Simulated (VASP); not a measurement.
## AcSe: single point with PBE

AcSe:

```
CELL_PARAMETERS angstrom
0.00000 3.13594 3.13594
3.13594 0.00000 3.13594
3.13594 3.13594 0.00000
ATOMIC_POSITIONS crystal
Ac 0.50000 0.50000 0.50000
Se 0.00000 0.00000 0.00000
```

```yaml
Program: VASP 6.6.1
Task: single point
Functional: PBE
Potentials_or_basis: VASP PAW PBE potentials, release 64 (Ac, Se)
Cutoff: 500 eV
k_mesh: 10 × 10 × 10
Occupations: gaussian, width 0.05 eV
Spin: no spin polarisation
```

| Item | Value |
| --- | --- |
| Pressure | 1.4 GPa |
| Band gap on the k mesh | zero (an odd number of electrons rules out a gap without spin polarisation) |

Levels at points of the mesh, in eV from the Fermi level:
| k point | band 7 | band 8 | band 9 | band 10 | band 11 | band 12 |
| --- | --- | --- | --- | --- | --- | --- |
| (0.00, 0.00, 0.00) | -3.30 | -3.30 | -0.18 | 0.14 | 0.14 | 0.14 |
| (0.50, 0.00, 0.00) | -4.63 | -4.63 | 1.54 | 2.56 | 3.10 | 3.10 |
| (0.50, 0.50, 0.00) | -3.33 | -3.33 | -1.84 | 2.45 | 2.63 | 3.56 |

It took 34 s on 1 thread of Intel Xeon 8259CL (shared host), peak memory 0.22 GiB.

Caveat: spin-orbit coupling is left out, which moves the levels of the heavy elements; an odd number of electrons without spin polarisation forces a metal; a magnetic or distorted state may lie lower.
